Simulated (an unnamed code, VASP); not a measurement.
**One calculation of P, two programs**

```
CELL_PARAMETERS angstrom
-2.29250 2.29250 3.30107
2.29250 -2.29250 3.30107
2.29250 2.29250 -3.30107
ATOMIC_POSITIONS crystal
P 0.25000 0.75000 0.50000
P 0.75000 0.25000 0.50000
P 0.67411 0.67411 0.00000
P 0.32589 0.32589 0.00000
```

Alike in both runs: functional PBE; k mesh 14 × 14 × 14; occupations gaussian, width 0.1 eV; no spin polarisation.

The unnamed code relaxed the structure, and its values are those at the end. VASP's run is a single point on that final structure, the one shown.

|  | VASP | unnamed code |
| --- | --- | --- |
| version | VASP 6.6.1 | unnamed code |
| potentials or method | VASP PAW PBE potentials, release 64 (P) | scalar-relativistic, plane waves, PAW |
| plane-wave cutoff (eV) | 520 | 420 |
| valence electrons in the cell | 20 | 20 |

The unnamed code gave:

```
gap on the k mesh at the Fermi level (eV) : none
pressure (GPa)                            : 0.0
rms of the force components (eV/Å)        : 0.000
```

Question: Which values does VASP return?

Answer: gap on the k mesh at the Fermi level (eV): none; pressure (GPa): -0.2; rms of the force components (eV/Å): 0.005.

A gap of «none» marks a metal or a gap that the smearing closes.

How long it took:

|  | unnamed code | VASP |
| --- | --- | --- |
| wall time | 139 s | not given |
| run on | 1 thread | 1 core |
| processor | Arm Neoverse V1 | Intel Xeon 8259CL |
| launch command | `dft run input.yaml --threads 1 --pin off --max-ram 2560MiB --backend cpu --events-out ev --progress --plain --runs-dir out` | `mpirun -np 1 vasp_std > vasp.out` |

Each run was timed once on a shared host, so it is rough. The unnamed code's time covers its whole relaxation, of 7 steps. The unnamed code was a development build.
